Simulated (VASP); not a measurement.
# SiC (F-43m) in VASP: a series of runs

The runs below take SiC through relaxation of cell and atoms, single point, with r2SCAN+rVV10.

Everything below comes from runs of VASP 6.6.1. Logs are shortened: lines on timing, memory, paths and dates and some standing lists are left out, and cuts for length are marked.

## 1. The cell of the first run

Symmetry: F-43m, No. 216, cubic system. Conventional cell: a = 3.929 Å, b = 3.929 Å, c = 3.929 Å, α = 90.00°, β = 90.00°, γ = 90.00°. Si (site symmetry -43m) has 4 C at 1.70 Å within 2.3 Å. Within 2.3 Å of C (site symmetry -43m) lie 4 Si at 1.70 Å.

## 2. Relaxation of cell and atoms, r2SCAN+rVV10, target pressure 125 GPa, at which the enthalpy is minimised

File POSCAR:

```
SiC
1.0
    0.0000000000      1.9644981315      1.9644981315
    1.9644981315      0.0000000000      1.9644981315
    1.9644981315      1.9644981315      0.0000000000
Si C
1 1
Direct
    0.0000000000      0.0000000000      0.0000000000
    0.2500000000      0.2500000000      0.2500000000
```

File INCAR.step1:

```
SYSTEM = SiC
ALGO     = Normal         ! electronic algorithm
EDIFF    = 1E-5           ! SCF threshold, eV
EDIFFG   = -0.005         ! ionic threshold
ENCUT    = 660            ! plane-wave cutoff, eV
GGA      = PE             ! functional
GGA_COMPAT= .FALSE.      
IBRION   = 2              ! ionic algorithm
ISIF     = 3              ! what is computed and relaxed
ISMEAR   = 0              ! smearing method
LASPH    = .TRUE.         ! aspherical terms in the spheres
LCHARG   = .FALSE.        ! write CHGCAR
LREAL    = .FALSE.        ! projectors in reciprocal space
LWAVE    = .TRUE.         ! write WAVECAR
NELM     = 120            ! most SCF steps
NELMIN   = 4            
NSW      = 100            ! ionic steps
PREC     = Accurate       ! precision mode
SIGMA    = 0.02           ! smearing width, eV
```

File INCAR.step2:

```
SYSTEM = SiC
ALGO     = Normal         ! electronic algorithm
BPARAM   = 11.95        
CPARAM   = 0.0093       
EDIFF    = 1E-7           ! SCF threshold, eV
EDIFFG   = -0.002         ! ionic threshold
ENCUT    = 660            ! plane-wave cutoff, eV
GGA_COMPAT= .FALSE.      
IBRION   = 2              ! ionic algorithm
ISIF     = 3              ! what is computed and relaxed
ISMEAR   = 0              ! smearing method
ISTART   = 1            
IVDW_NL  = 2            
LASPH    = .TRUE.         ! aspherical terms in the spheres
LCHARG   = .FALSE.        ! write CHGCAR
LMIXTAU  = .TRUE.       
LREAL    = .FALSE.        ! projectors in reciprocal space
LUSE_VDW = .TRUE.       
LWAVE    = .FALSE.        ! write WAVECAR
METAGGA  = R2SCAN         ! meta-GGA
NELM     = 120            ! most SCF steps
NELMIN   = 4            
NSW      = 100            ! ionic steps
PREC     = Accurate       ! precision mode
PSTRESS  = 1250.0       
SIGMA    = 0.02           ! smearing width, eV
```

File KPOINTS:

```
k-points
0
G
  12 12 12
  0 0 0
```

Potentials or basis: VASP PAW PBE potentials, release 64 (Si, C).

Run with:

```console
cat potpaw_PBE.64/Si/POTCAR potpaw_PBE.64/C/POTCAR > POTCAR
cp INCAR.step1 INCAR
mpirun -np 1 vasp_std > vasp.out
cp INCAR.step2 INCAR
mpirun -np 1 vasp_std > vasp.out
```

OUTCAR:

```text
SYSTEM = SiC
   BPARAM = 11.95
   EDIFF = 1E-7
   EDIFFG = -0.002
   ENCUT = 660
   IBRION = 2
   ISIF = 3
   ISMEAR = 0
   ISTART = 1
   IVDW_NL = 2
   LASPH = .TRUE.
   LREAL = .FALSE.
   METAGGA = R2SCAN
   NELM = 120
   NELMIN = 4
   NSW = 100
   PREC = Accurate
   PSTRESS = 1250.0

 ion  position               nearest neighbor table
   1  0.000  0.000  0.000-   2 1.70   2 1.70   2 1.70   2 1.70
   2  0.250  0.250  0.250-   1 1.70   1 1.70   1 1.70   1 1.70

  LATTYP: Found a face centered cubic cell.
 ALAT       =     3.9289962630

  Lattice vectors:

 A1 = (   0.0000000000,   1.9644981315,   1.9644981315)
 A2 = (   1.9644981315,   0.0000000000,   1.9644981315)
 A3 = (   1.9644981315,   1.9644981315,   0.0000000000)

Analysis of symmetry for initial positions (statically):
=====================================================================
 Subroutine PRICEL returns:
 Original cell was already a primitive cell.

 Routine SETGRP: Setting up the symmetry group for a
 face centered cubic supercell.

 Subroutine GETGRP returns: Found 24 space group operations
 (whereof 24 operations were pure point group operations)
 out of a pool of 48 trial point group operations.

The static configuration has the point symmetry T_d .

Analysis of symmetry for dynamics (positions and initial velocities):
=====================================================================
 Subroutine PRICEL returns:
 Original cell was already a primitive cell.

 Routine SETGRP: Setting up the symmetry group for a
 face centered cubic supercell.

 Subroutine GETGRP returns: Found 24 space group operations
 (whereof 24 operations were pure point group operations)
 out of a pool of 48 trial point group operations.

The dynamic configuration has the point symmetry T_d .

 Subroutine INISYM returns: Found 24 space group operations
 (whereof 24 operations are pure point group operations),
 and found     1 'primitive' translations

----------------------------------------------------------------------------------------

                                     Primitive cell

  volume of cell :      15.1630

  direct lattice vectors                    reciprocal lattice vectors
     0.000000000  1.964498132  1.964498132    -0.254517931  0.254517931  0.254517931
     1.964498132  0.000000000  1.964498132     0.254517931 -0.254517931  0.254517931
     1.964498132  1.964498132  0.000000000     0.254517931  0.254517931 -0.254517931

  length of vectors
     2.778219901  2.778219901  2.778219901     0.440837988  0.440837988  0.440837988

  position of ions in fractional coordinates (direct lattice)
     0.000000000  0.000000000  0.000000000
     0.250000000  0.250000000  0.250000000

  ion indices of the primitive-cell ions
   primitive index   ion index
                 1           1
                 2           2

----------------------------------------------------------------------------------------

 KPOINTS: k-points

Automatic generation of k-mesh.
 Grid dimensions read from file:
 generate k-points for:   12   12   12

 Generating k-lattice:

  Cartesian coordinates                     Fractional coordinates (reciprocal lattice)
    -0.021209828  0.021209828  0.021209828     0.083333333  0.000000000  0.000000000
     0.021209828 -0.021209828  0.021209828     0.000000000  0.083333333  0.000000000
     0.021209828  0.021209828 -0.021209828     0.000000000  0.000000000  0.083333333

  Length of vectors
     0.036736499  0.036736499  0.036736499

  Shift w.r.t. Gamma in fractional coordinates (k-lattice)
     0.000000000  0.000000000  0.000000000

 Subroutine IBZKPT returns following result:
 ===========================================

 Found     72 irreducible k-points:

 Following reciprocal coordinates:
            Coordinates               Weight
  0.000000  0.000000  0.000000      1.000000
  0.083333  0.000000  0.000000      8.000000
  0.166667  0.000000  0.000000      8.000000
  0.250000  0.000000  0.000000      8.000000
  0.333333  0.000000  0.000000      8.000000
  0.416667  0.000000  0.000000      8.000000
[... 16 lines left out ...]
  0.500000  0.166667  0.000000     24.000000
 -0.416667  0.166667  0.000000     24.000000
 [... further k-points ...]
   k-points           NKPTS =     72   k-points in BZ     NKDIM =     72   number of bands    NBANDS=      8
   number of dos      NEDOS =    301   number of ions     NIONS =      2
   total plane-waves  NPLWV =  13824
   dimension x,y,z NGX =    24 NGY =   24 NGZ =   24
   dimension x,y,z NGXF=    48 NGYF=   48 NGZF=   48
   ions per type =               1   1
   NGX,Y,Z   is equivalent  to a cutoff of  14.36, 14.36, 14.36 a.u.
   NGXF,Y,Z  is equivalent  to a cutoff of  28.72, 28.72, 28.72 a.u.
 SYSTEM =  SiC
   PREC   = accura    normal or accurate (medium, high low for compatibility)
   ISTART =      1    job   : 0-new  1-cont  2-samecut
   ICHARG =      0    charge: 1-file 2-atom 10-const
   ISPIN  =      1    spin polarized calculation?
   LNONCOLLINEAR =      F non collinear calculations
   LSORBIT =      F    spin-orbit coupling
   LASPH  =      T    aspherical Exc in radial PAW
   ENCUT  =  660.0 eV  48.51 Ry    6.96 a.u.   5.82  5.82  5.82*2*pi/ulx,y,z
   NELM   =    120;   NELMIN=  4; NELMDL=  0     # of ELM steps
   EDIFF  = 0.1E-06   stopping-criterion for ELM
   LREAL  =      F    real-space projection
   EDIFFG = -.2E-02   stopping-criterion for IOM
   NSW    =    100    number of steps for IOM
   IBRION =      2    ionic relax: 0-MD 1-quasi-New 2-CG
   NFREE  =      1    steps in history (QN), initial steepest desc. (CG)
   ISIF   =      3    stress and relaxation
   ISYM   =      2    0-nonsym 1-usesym 2-fastsym
   POTIM  = 0.5000    time-step for ionic-motion
   TEBEG  =    0.0;   TEEND  =   0.0 temperature during run
   PSTRESS= 1250.0 pullay stress
   NELECT =       8.0000    total number of electrons
   NUPDOWN=      -1.0000    fix difference up-down
   EMIN   =  10.00;   EMAX   =-10.00  energy-range for DOS
   EFERMI =   0.00;   METHOD = LEGACY
   ISMEAR =     0;   SIGMA  =   0.02  broadening in eV -4-tet -1-fermi 0-gaus
   EFERMI_NEDOS =   21; number of points for ismear=-14 and -15
   IALGO  =     38    algorithm
   IMIX   =      4    mixing-type and parameters
     AMIX     =   0.40;   BMIX     =  1.00
     AMIX_MAG =   1.60;   BMIX_MAG =  1.00
  volume/ion in A,a.u.               =       7.58        51.16
  Fermi-wavevector in a.u.,A,eV,Ry     =   1.322848  2.499820 23.809192  1.749926
  Thomas-Fermi vector in A             =   2.452499
   LORBIT       =      0    0 simple, 1 ext, 2 COOP (PROOUT), +10 PAW based schemes
   METAGGA = R2SCAN    functional components
   LHFCALC =     F    Hartree Fock is set to
   AEXX    =    0.0000 exact exchange contribution
   IVDW_NL    =     2    kernel type
   BPARAM     =11.9500
   IVDW    =     0    specifies the selected vdW correction
   LEPSILON=     F    determine dielectric tensor
   LRPA    =     F    only Hartree local field effects (RPA)
 conjugate gradient relaxation of ions
 non-spin polarized calculation
 Gauss-broadening in eV      SIGMA  =   0.02
  energy-cutoff  :      660.00
  volume of cell :       15.16
 maximum number of plane-waves:       604
   NGX = 11   NGY = 11   NGZ = 11

--------------------------------------- Ionic step        1  -------------------------------------------

 number of electron       8.0000000 magnetization

 Free energy of the ion-electron system (eV)
  ---------------------------------------------------
  ext. energy  EPLUGINS =         0.00000000
  ---------------------------------------------------
  free energy    TOTEN  =       -17.56693544 eV

  energy without entropy =      -17.56693544  energy(sigma->0) =      -17.56693544

------------------------ aborting loop because EDIFF is reached ----------------------------------------

  FORCE on cell =-STRESS in cart. coord.  units (eV):
  Direction    XX          YY          ZZ          XY          YZ          ZX
  --------------------------------------------------------------------------------------
  -------------------------------------------------------------------------------------
  Total       11.7557318     11.7557318     11.7557318     -0.0000000     -0.0000000      0.0000000
  in kB     1242.1538693   1242.1538693   1242.1538693     -0.0000000     -0.0000000      0.0000000
  external PRESSURE =      -7.8461307 kB  Pullay stress =    1250.0000000 kB
[... 61 lines left out ...]
  enthalpy is  TOTEN    =        -5.7364985632 eV   P V=       11.7665336043

--------------------------------------- Ionic step        3  -------------------------------------------

 number of electron       8.0000000 magnetization

 Free energy of the ion-electron system (eV)
  ---------------------------------------------------
  ext. energy  EPLUGINS =         0.00000000
  ---------------------------------------------------
  free energy    TOTEN  =       -17.55159290 eV

  energy without entropy =      -17.55159290  energy(sigma->0) =      -17.55159290

 E-fermi :  11.9546     XC(G=0): -13.4172

 val. band max:       11.8571424234   @ k =   0.0000   0.0000   0.0000
 cond. band min:      13.2923579827   @ k =   0.5000   0.5000   0.0000
 fundamental gap:      1.4352155593
 Fermi energy:        11.9545956626

 k-point     1 :       0.0000    0.0000    0.0000
  band No.  band energies     occupation
      1      -7.0233      2.00000
      2      11.8571      2.00000
      3      11.8571      2.00000
      4      11.8571      2.00000
      5      22.4246      0.00000
      6      22.4246      0.00000
      7      22.4246      0.00000
      8      22.7458      0.00000
[... 243 lines left out ...]
 k-point    24 :      -0.4167    0.1667    0.0000
  band No.  band energies     occupation
      1      -1.6785      2.00000
      2       1.8885      2.00000
      3       8.2845      2.00000
      4      10.1283      2.00000
      5      18.5632      0.00000
      6      22.8463      0.00000
      7      23.1522      0.00000
      8      27.4416      0.00000

 [... further k-points ...]

------------------------ aborting loop because EDIFF is reached ----------------------------------------

  FORCE on cell =-STRESS in cart. coord.  units (eV):
  Direction    XX          YY          ZZ          XY          YZ          ZX
  --------------------------------------------------------------------------------------
  -------------------------------------------------------------------------------------
  Total       11.8184015     11.8184015     11.8184015     -0.0000000     -0.0000000     -0.0000000
  in kB     1250.4028117   1250.4028117   1250.4028117     -0.0000000     -0.0000000     -0.0000000
  external PRESSURE =       0.4028117 kB  Pullay stress =    1250.0000000 kB
[... 17 lines left out ...]
  FREE ENERGIE OF THE ION-ELECTRON SYSTEM (eV)
  ---------------------------------------------------
  free  energy   TOTEN  =       -17.5515928970 eV

  energy  without entropy=      -17.5515928970  energy(sigma->0) =      -17.55159290

  enthalpy is  TOTEN    =        -5.7369986206 eV   P V=       11.8145942764

 reached required accuracy - stopping structural energy minimisation
```

Run time: 3.9 min. Hardware: 1 thread of Intel Xeon 8481C, shared host; peak memory 0.22 GiB.

Results:

* Free energy: -17.5516 eV
* Relaxed volume: 7.57 Å³/atom
* Relaxed cell: a = 2.777 Å, b = 2.777 Å, c = 2.777 Å, α = 60.00°, β = 60.00°, γ = 60.00°
* Space group after relaxing (to 0.1 Å): F-43m (No. 216)
* Energy change on relaxing (the run minimises the enthalpy): +7.7 meV/atom
* Ionic steps: 3
* Pressure after relaxing: 125.0 GPa
* Band gap on the k mesh: 1.44 eV (least direct gap 5.35 eV)

Step by step:
```tsv
step	energy change (eV)	largest force (eV/Å)	pressure (GPa)	volume (Å³)
1	0.0000	0.0000	124.22	15.16
2	0.0639	0.0000	127.64	15.08
3	0.0153	0.0000	125.04	15.14
```

Final structure:
```yaml
crystal:
  lattice:
    - [0.00000, 1.96365, 1.96365]
    - [1.96365, 0.00000, 1.96365]
    - [1.96365, 1.96365, 0.00000]
  atoms:
    - { symbol: Si, position: [0.00000, 0.00000, 0.00000] }
    - { symbol: C, position: [0.25000, 0.25000, 0.25000] }
```

Caveat: the cell is relaxed towards a set pressure, so the run minimises the enthalpy, not the energy; the PAW data sets were made with another functional, which shifts forces and pressure a little. A k mesh can miss the band edges.

## 3. Single point, r2SCAN+rVV10

POSCAR is that of step 2.

File INCAR.step1:

```
SYSTEM = SiC
PREC = Accurate
ENCUT = 660
ISMEAR = 0
SIGMA = 0.02
LREAL = .False.
LASPH = .True.
NELM = 120
NBANDS = 11
GGA = PE
ALGO = Normal
EDIFF = 1E-5
LWAVE = .True.
LCHARG = .False.
GGA_COMPAT = .False.
```

File INCAR.step2:

```
SYSTEM = SiC
PREC = Accurate
ENCUT = 660
EDIFF = 1E-6
ISMEAR = 0
SIGMA = 0.02
LREAL = .False.
LASPH = .True.
NELM = 120
ALGO = Normal
ISIF = 2
LWAVE = .False.
LCHARG = .True.
METAGGA = R2SCAN
LMIXTAU = .True.
LUSE_VDW = .True.
IVDW_NL = 2
BPARAM = 11.95
CPARAM = 0.0093
LELF = .True.
LVHAR = .True.
NBANDS = 11
ISTART = 1
GGA_COMPAT = .False.
```

File KPOINTS:

```
Automatic mesh
0
Gamma
  12 12 12
  0 0 0
```

Potentials or basis: VASP PAW PBE potentials, release 64 (Si, C).

Run with:

```console
cat potpaw_PBE.64/Si/POTCAR potpaw_PBE.64/C/POTCAR > POTCAR
cp INCAR.step1 INCAR
mpirun -np 1 vasp_std > vasp.out
cp INCAR.step2 INCAR
mpirun -np 1 vasp_std > vasp.out
```

Wall time 98 s (1 thread of Intel Xeon (Emerald Rapids), shared host); peak memory 0.22 GiB.

The run converged. Its results:

```yaml
Free_energy: -17.5669 eV
Pressure: 124.2 GPa
Band_gap_on_the_k_mesh: 1.44 eV (least direct gap 5.35 eV)
```

Levels at points of the mesh, in eV from the valence-band top:
```
           k point  band 1  band 2  band 3  band 4  band 5  band 6  band 7  band 8
(0.00, 0.00, 0.00)  -18.87    0.00    0.00    0.00   10.55   10.55   10.55   10.87
(0.50, 0.00, 0.00)  -13.92  -10.73   -1.13   -1.13    9.23    9.23    9.24   12.89
(0.50, 0.50, 0.00)  -12.10   -9.22   -3.92   -3.92    1.44    6.22   19.26   19.26
```

Caveat: the cell stands under pressure; the PAW data sets were made with another functional, which shifts forces and pressure a little. A k mesh can miss the band edges.
